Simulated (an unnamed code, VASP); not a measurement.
**AgBr: VASP beside the unnamed code**

```
CELL_PARAMETERS angstrom
0.00000 2.85719 2.88605
2.85719 0.00000 2.88605
2.85719 2.85719 0.00000
ATOMIC_POSITIONS crystal
Ag 0.50000 0.50000 0.50000
Br 0.00000 0.00000 0.00000
```

Change from the starting cell: equal xx and yy strain of -1 %, crystal datasets.

Alike in both runs: task electric field gradients; functional PBE; k mesh 7 × 7 × 7; occupations fermi-dirac, width 0.03 eV; no spin polarisation.

|  | VASP | unnamed code |
| --- | --- | --- |
| version | VASP 6.6.1 | unnamed code |
| potentials or method | VASP PAW PBE potentials, release 64 (Ag, Br), cutoff 400 eV | all-electron PAW with datasets made for the crystal, scalar-relativistic |

|  | VASP | unnamed code | unnamed code less VASP |
| --- | --- | --- | --- |
| pressure (GPa) | 2.3 | 2.5 | +0.24 |
| traceless stress, the component that is largest in VASP (GPa) | -0.25 | -0.25 | -0.003 |
| size of Vzz on the site where it differs most (V/Å²) | 5.8 | 4.7 | -1.02 |

The unnamed code ran all-electron here, and VASP with PAW potentials.

Run times:

- unnamed code: 3.5 s of wall time on 1 thread of an Intel Xeon 6975P-C (Granite Rapids), started by `dft run input.yaml --threads 1 --pin off --max-ram 3072MiB --backend cpu --events-out ev --progress --plain --runs-dir out`.

Each time is that of a single run on a host shared with other jobs, which can slow it. A run may also have computed things that aren't shown. The unnamed code was a development build.
